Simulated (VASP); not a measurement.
# HfMo (Cmmm) in VASP: further runs

Runs on HfMo. Level: PBE. Tasks: single point.

Program: VASP 6.6.1. These are calculated values, not measurements. Logs are shortened: lines on timing, memory, paths and dates and some standing lists are left out, and cuts for length are marked.

## 1. The cell of the first run

The structure is orthorhombic, space group Cmmm (No. 65). Conventional cell: a = 3.342 Å, b = 4.945 Å, c = 4.447 Å, α = 90.00°, β = 90.00°, γ = 90.00°. Hf (site symmetry mmm) has 8 Mo at 2.78 to 3.33 Å and 6 Hf at 2.98 to 3.34 Å within 3.7 Å. Within 3.7 Å of Mo (site symmetry mmm) lie 8 Hf at 2.78 to 3.33 Å and 6 Mo at 2.98 to 3.34 Å.

## 2. Single point, PBE, collinear spin

Contents of INCAR:

```
SYSTEM = HfMo
ALGO = Normal ; EDIFF = 1E-7
ENCUT = 520 ; GGA = PE
ISIF = 2 ; ISMEAR = -1
ISPIN = 2 ; LASPH = .True.
LCHARG = .True. ; LELF = .True.
LMAXMIX = 4 ; LORBIT = 11
LREAL = .False. ; LVHAR = .True.
LWAVE = .False. ; MAGMOM = 0.4 0.4
NBANDS = 23 ; NELM = 150
NUPDOWN = 0.8 ; PREC = Accurate
SIGMA = 0.05
```

Contents of KPOINTS:

```
k-points
0
Gamma
  10 10 7
  0 0 0
```

Contents of POSCAR:

```
HfMo
1.0
    1.6712035000     -2.4724670000      0.0000000000
    1.6712035000      2.4724670000      0.0000000000
    0.0000000000      0.0000000000      4.4470110000
Hf Mo
1 1
Direct
    0.0000000000      0.0000000000      0.0000000000
    0.5000000000      0.5000000000      0.5000000000
```

Potentials or basis: VASP PAW PBE potentials, release 64 (Hf_pv, Mo_sv).

On the command line:

```bash
cat potpaw_PBE.64/Hf_pv/POTCAR potpaw_PBE.64/Mo_sv/POTCAR > POTCAR
mpirun -np 1 vasp_std > vasp.out
```

OUTCAR:

```text
SYSTEM = HfMo
   EDIFF = 1E-7
   ENCUT = 520
   GGA = PE
   ISIF = 2
   ISMEAR = -1
   ISPIN = 2
   LASPH = .True.
   LORBIT = 11
   LREAL = .False.
   NELM = 150
   NUPDOWN = 0.8
   PREC = Accurate

 ion  position               nearest neighbor table
   1  0.000  0.000  0.000-   2 2.78   2 2.78   2 2.78   2 2.78   2 3.33   2 3.33   2 3.33   2 3.33

   2  0.500  0.500  0.500-   1 2.78   1 2.78   1 2.78   1 2.78   1 3.33   1 3.33   1 3.33   1 3.33

  LATTYP: Found a base centered orthorhombic cell.
 ALAT       =     3.3424070000
 B/A-ratio  =     1.4794529810
 C/A-ratio  =     1.3304815960

  Lattice vectors:

 A1 = (   1.6712035000,  -2.4724670000,   0.0000000000)
 A2 = (   1.6712035000,   2.4724670000,   0.0000000000)
 A3 = (   0.0000000000,   0.0000000000,   4.4470110000)

Analysis of symmetry for initial positions (statically):
=====================================================================
 Subroutine PRICEL returns:
 Original cell was already a primitive cell.

 Routine SETGRP: Setting up the symmetry group for a
 base centered orthorhombic supercell.

 Subroutine GETGRP returns: Found  8 space group operations
 (whereof  8 operations were pure point group operations)
 out of a pool of  8 trial point group operations.

The static configuration has the point symmetry D_2h.

Analysis of symmetry for dynamics (positions and initial velocities):
=====================================================================
 Subroutine PRICEL returns:
 Original cell was already a primitive cell.

 Routine SETGRP: Setting up the symmetry group for a
 base centered orthorhombic supercell.

 Subroutine GETGRP returns: Found  8 space group operations
 (whereof  8 operations were pure point group operations)
 out of a pool of  8 trial point group operations.

The dynamic configuration has the point symmetry D_2h.

Analysis of structural, dynamic, and magnetic symmetry:
=====================================================================
 Subroutine PRICEL returns:
 Original cell was already a primitive cell.

 Routine SETGRP: Setting up the symmetry group for a
 base centered orthorhombic supercell.

 Subroutine GETGRP returns: Found  8 space group operations
 (whereof  8 operations were pure point group operations)
 out of a pool of  8 trial point group operations.

The overall configuration has the point symmetry D_2h.

 Subroutine INISYM returns: Found  8 space group operations
 (whereof  8 operations are pure point group operations),
 and found     1 'primitive' translations

----------------------------------------------------------------------------------------

                                     Primitive cell

  volume of cell :      36.7501

  direct lattice vectors                    reciprocal lattice vectors
     1.671203500 -2.472467000  0.000000000     0.299185587 -0.202227168  0.000000000
     1.671203500  2.472467000  0.000000000     0.299185587  0.202227168  0.000000000
     0.000000000  0.000000000  4.447011000     0.000000000  0.000000000  0.224870143

  length of vectors
     2.984294591  2.984294591  4.447011000     0.361120261  0.361120261  0.224870143

  position of ions in fractional coordinates (direct lattice)
     0.000000000  0.000000000  0.000000000
     0.500000000  0.500000000  0.500000000

  ion indices of the primitive-cell ions
   primitive index   ion index
                 1           1
                 2           2

----------------------------------------------------------------------------------------

 KPOINTS: k-points

Automatic generation of k-mesh.
 Grid dimensions read from file:
 generate k-points for:   10   10    7

 Generating k-lattice:

  Cartesian coordinates                     Fractional coordinates (reciprocal lattice)
     0.029918559 -0.020222717  0.000000000     0.100000000  0.000000000  0.000000000
     0.029918559  0.020222717  0.000000000     0.000000000  0.100000000  0.000000000
     0.000000000  0.000000000  0.032124306     0.000000000  0.000000000  0.142857143

  Length of vectors
     0.036112026  0.036112026  0.032124306

  Shift w.r.t. Gamma in fractional coordinates (k-lattice)
     0.000000000  0.000000000  0.000000000

 Subroutine IBZKPT returns following result:
 ===========================================

 Found    124 irreducible k-points:

 Following reciprocal coordinates:
            Coordinates               Weight
  0.000000  0.000000  0.000000      1.000000
  0.100000  0.000000  0.000000      4.000000
  0.200000  0.000000  0.000000      4.000000
  0.300000  0.000000  0.000000      4.000000
  0.400000 -0.000000  0.000000      4.000000
  0.500000  0.000000  0.000000      2.000000
[... 16 lines left out ...]
  0.300000  0.300000  0.000000      2.000000
  0.400000  0.300000  0.000000      4.000000
 [... further k-points ...]
   k-points           NKPTS =    124   k-points in BZ     NKDIM =    124   number of bands    NBANDS=     23
   number of dos      NEDOS =    301   number of ions     NIONS =      2
   total plane-waves  NPLWV =  20736
   dimension x,y,z NGX =    24 NGY =   24 NGZ =   36
   dimension x,y,z NGXF=    48 NGYF=   48 NGZF=   72
   ions per type =               1   1
   NGX,Y,Z   is equivalent  to a cutoff of  13.37, 13.37, 13.46 a.u.
   NGXF,Y,Z  is equivalent  to a cutoff of  26.74, 26.74, 26.92 a.u.
 SYSTEM =  HfMo
   PREC   = accura    normal or accurate (medium, high low for compatibility)
   ISTART =      0    job   : 0-new  1-cont  2-samecut
   ICHARG =      2    charge: 1-file 2-atom 10-const
   ISPIN  =      2    spin polarized calculation?
   LNONCOLLINEAR =      F non collinear calculations
   LSORBIT =      F    spin-orbit coupling
   LASPH  =      T    aspherical Exc in radial PAW
   ENCUT  =  520.0 eV  38.22 Ry    6.18 a.u.   5.55  5.55  8.27*2*pi/ulx,y,z
   NELM   =    150;   NELMIN=  2; NELMDL= -5     # of ELM steps
   EDIFF  = 0.1E-06   stopping-criterion for ELM
   LREAL  =      F    real-space projection
   EDIFFG = 0.1E-05   stopping-criterion for IOM
   NSW    =      0    number of steps for IOM
   IBRION =     -1    ionic relax: 0-MD 1-quasi-New 2-CG
   NFREE  =      0    steps in history (QN), initial steepest desc. (CG)
   ISIF   =      2    stress and relaxation
   ISYM   =      2    0-nonsym 1-usesym 2-fastsym
   POTIM  = 0.5000    time-step for ionic-motion
   TEBEG  =    0.0;   TEEND  =   0.0 temperature during run
   PSTRESS=    0.0 pullay stress
   NELECT =      24.0000    total number of electrons
   NUPDOWN=       0.8000    fix difference up-down
   EMIN   =  10.00;   EMAX   =-10.00  energy-range for DOS
   EFERMI =   0.00;   METHOD = LEGACY
   ISMEAR =    -1;   SIGMA  =   0.05  broadening in eV -4-tet -1-fermi 0-gaus
   EFERMI_NEDOS =   21; number of points for ismear=-14 and -15
   IALGO  =     38    algorithm
   IMIX   =      4    mixing-type and parameters
     AMIX     =   0.40;   BMIX     =  1.00
     AMIX_MAG =   1.60;   BMIX_MAG =  1.00
  volume/ion in A,a.u.               =      18.38       124.00
  Fermi-wavevector in a.u.,A,eV,Ry     =   1.420341  2.684055 27.447958  2.017368
  Thomas-Fermi vector in A             =   2.541266
   LORBIT       =     11    0 simple, 1 ext, 2 COOP (PROOUT), +10 PAW based schemes
   GGA     = PE    functional components
   LHFCALC =     F    Hartree Fock is set to
   AEXX    =    0.0000 exact exchange contribution
   IVDW    =     0    specifies the selected vdW correction
   LEPSILON=     F    determine dielectric tensor
   LRPA    =     F    only Hartree local field effects (RPA)
 spin polarized calculation
  energy-cutoff  :      520.00
  volume of cell :       36.75
 maximum number of plane-waves:      1015
 NGX is ok and might be reduce to    24

 number of electron      23.9999998 magnetization       0.8000000

 Free energy of the ion-electron system (eV)
  ---------------------------------------------------
  ext. energy  EPLUGINS =         0.00000000
  ---------------------------------------------------
  free energy    TOTEN  =       -20.60569677 eV

  energy without entropy =      -20.58645631  energy(sigma->0) =      -20.59607654

 E-fermi :   7.5798     XC(G=0): -12.3317

 val. band max:        8.0357360651   @ k =  -0.2000   0.1000   0.4286
 cond. band min:       7.5819434812   @ k =   0.4000   0.4000   0.4286
 fundamental gap:     -0.4537925839
 Fermi energy:         8.0479243415

 spin component 1

 k-point     1 :       0.0000    0.0000    0.0000
  band No.  band energies     occupation
      1     -52.6094      1.00000
      2     -26.8027      1.00000
      3     -26.5170      1.00000
      4     -26.4335      1.00000
      5     -21.9607      1.00000
      6     -21.7389      1.00000
[... 15 lines left out ...]
     22      21.4852      0.00000
     23      21.5499      0.00000

 k-point     2 :       0.1000    0.0000    0.0000
  band No.  band energies     occupation
      1     -52.6049      1.00000
      2     -26.7901      1.00000
      3     -26.5444      1.00000
      4     -26.4537      1.00000
      5     -21.9630      1.00000
      6     -21.7988      1.00000
[... 15 lines left out ...]
     22      21.5436      0.00000
     23      22.0344      0.00000

 k-point     3 :       0.2000    0.0000    0.0000
  band No.  band energies     occupation
      1     -52.5930      1.00000
      2     -26.7572      1.00000
      3     -26.6443      1.00000
      4     -26.4774      1.00000
      5     -22.0023      1.00000
      6     -21.9692      1.00000
[... 15 lines left out ...]
     22      21.5391      0.00000
     23      23.0769      0.00000
[... 495 lines left out ...]
 k-point    23 :       0.3000    0.3000    0.0000
  band No.  band energies     occupation
      1     -52.5506      1.00000
      2     -26.7829      1.00000
      3     -26.7663      1.00000
      4     -26.6574      1.00000
      5     -22.2468      1.00000
      6     -22.2450      1.00000
[... 15 lines left out ...]
     22      20.8177      0.00000
     23      21.5371      0.00000

 k-point    24 :       0.4000    0.3000    0.0000
  band No.  band energies     occupation
      1     -52.5430      1.00000
      2     -26.8774      1.00000
      3     -26.7362      1.00000
      4     -26.6594      1.00000
      5     -22.4129      1.00000
      6     -22.1678      1.00000
[... 15 lines left out ...]
     22      21.1891      0.00000
     23      21.5307      0.00000

 [... further k-points ...]

 spin component 2

 k-point     1 :       0.0000    0.0000    0.0000
  band No.  band energies     occupation
      1     -52.4295      1.00000
      2     -26.5979      1.00000
      3     -26.3314      1.00000
      4     -26.2353      1.00000
      5     -21.8382      1.00000
      6     -21.6122      1.00000
[... 15 lines left out ...]
     22      21.6625      0.00000
     23      21.7799      0.00000

 k-point     2 :       0.1000    0.0000    0.0000
  band No.  band energies     occupation
      1     -52.4250      1.00000
      2     -26.5854      1.00000
      3     -26.3581      1.00000
      4     -26.2562      1.00000
      5     -21.8405      1.00000
      6     -21.6696      1.00000
[... 15 lines left out ...]
     22      21.6541      0.00000
     23      22.3365      0.00000

 k-point     3 :       0.2000    0.0000    0.0000
  band No.  band energies     occupation
      1     -52.4132      1.00000
      2     -26.5525      1.00000
      3     -26.4550      1.00000
      4     -26.2825      1.00000
      5     -21.8650      1.00000
      6     -21.8469      1.00000
[... 15 lines left out ...]
     22      21.6488      0.00000
     23      23.3670      0.00000
[... 495 lines left out ...]
 k-point    23 :       0.3000    0.3000    0.0000
  band No.  band energies     occupation
      1     -52.3709      1.00000
      2     -26.5843      1.00000
      3     -26.5800      1.00000
      4     -26.4529      1.00000
      5     -22.1097      1.00000
      6     -22.0906      1.00000
[... 15 lines left out ...]
     22      21.0540      0.00000
     23      21.6460      0.00000

 k-point    24 :       0.4000    0.3000    0.0000
  band No.  band energies     occupation
      1     -52.3633      1.00000
      2     -26.6809      1.00000
      3     -26.5478      1.00000
      4     -26.4549      1.00000
      5     -22.2583      1.00000
      6     -22.0289      1.00000
[... 15 lines left out ...]
     22      21.4347      0.00000
     23      21.6409      0.00000

 [... further k-points ...]

------------------------ aborting loop because EDIFF is reached ----------------------------------------

  FORCE on cell =-STRESS in cart. coord.  units (eV):
  Direction    XX          YY          ZZ          XY          YZ          ZX
  --------------------------------------------------------------------------------------
  -------------------------------------------------------------------------------------
  Total        0.3025483     -0.2285329      0.5612241      0.0000000      0.0000000      0.0000000
  in kB       13.1900754     -9.9632538     24.4674568      0.0000000      0.0000000      0.0000000
  external PRESSURE =       9.2314261 kB  Pullay stress =       0.0000000 kB

 VOLUME and BASIS-vectors are now :
 -----------------------------------------------------------------------------
  energy-cutoff  :      520.00
  volume of cell :       36.75
      direct lattice vectors                 reciprocal lattice vectors
     1.671203500 -2.472467000  0.000000000     0.299185587 -0.202227168  0.000000000
     1.671203500  2.472467000  0.000000000     0.299185587  0.202227168  0.000000000
     0.000000000  0.000000000  4.447011000     0.000000000  0.000000000  0.224870143

 POSITION                                       TOTAL-FORCE (eV/Angst)
 -----------------------------------------------------------------------------------
      0.00000      0.00000      0.00000         0.000000      0.000000      0.000000
      1.67120      0.00000      2.22351        -0.000000      0.000000      0.000000
 -----------------------------------------------------------------------------------
    total drift:                                0.000000      0.000000     -0.000000

  FREE ENERGIE OF THE ION-ELECTRON SYSTEM (eV)
  ---------------------------------------------------
  free  energy   TOTEN  =       -20.6056967690 eV

  energy  without entropy=      -20.5864563132  energy(sigma->0) =      -20.59607654

 total charge

# of ion       s       p       d       tot
------------------------------------------
    1        0.406   6.470   1.735   8.610
    2        2.351   6.124   3.949  12.424
--------------------------------------------------
tot          2.757  12.594   5.684  21.034

 magnetization (x)

# of ion       s       p       d       tot
------------------------------------------
    1        0.009   0.073   0.222   0.304
    2        0.007   0.027   0.266   0.300
--------------------------------------------------
tot          0.016   0.100   0.488   0.604
```

Wall time 85 s (1 thread of Intel Xeon 6975P-C (Granite Rapids), shared host); peak memory 0.28 GiB.

What came out:

```yaml
Free_energy: -20.6057 eV
Pressure: 0.9 GPa
Net_moment: 0.80 μB per cell
Site_moments: Hf +0.30; Mo +0.30 μB
Valence_electrons_inside_the_program's_atomic_spheres: Hf 8.61; Mo 12.42
```

Caveat: spin-orbit coupling is left out, which moves the levels of the heavy elements; the total moment is fixed, so each spin has its own Fermi level and the state may be an excited one.

## 3. Single point, PBE, collinear spin

Contents of INCAR:

```
SYSTEM = HfMo
PREC = Accurate
ENCUT = 520
EDIFF = 1E-6
ISMEAR = -1
SIGMA = 0.05
LREAL = .False.
LASPH = .True.
NELM = 150
ALGO = Normal
ISIF = 2
LWAVE = .False.
LCHARG = .False.
ISPIN = 2
MAGMOM = 0.6 0.6
LORBIT = 11
NUPDOWN = 1.2
LMAXMIX = 4
GGA = PE
NBANDS = 23
```

Contents of KPOINTS:

```
regular mesh
0
Gamma
  10 10 7
  0 0 0
```

POSCAR is that of step 2.

Potentials or basis: VASP PAW PBE potentials, release 64 (Hf_pv, Mo_sv).

On the command line:

```bash
cat potpaw_PBE.64/Hf_pv/POTCAR potpaw_PBE.64/Mo_sv/POTCAR > POTCAR
mpirun -np 1 vasp_std > vasp.out
```

Wall time 71 s (1 thread of Intel Xeon 6975P-C (Granite Rapids), shared host); peak memory 0.28 GiB.

Results (log left out):

```
Free energy                                           : -20.4901 eV
Pressure                                              : 1.8 GPa
Net moment                                            : 1.20 μB per cell
Site moments                                          : Hf +0.43; Mo +0.49 μB
Valence electrons inside the program's atomic spheres : Hf 8.61; Mo 12.42
```

Stress tensor (GPa, compression positive):
```
 1.86  0.00  0.00
 0.00 -1.10  0.00
 0.00  0.00  4.65
```

Caveat: the stress differs along the axes, from -1 to 5 GPa; spin-orbit coupling is left out, which moves the levels of the heavy elements; the total moment is fixed, so each spin has its own Fermi level and the state may be an excited one.
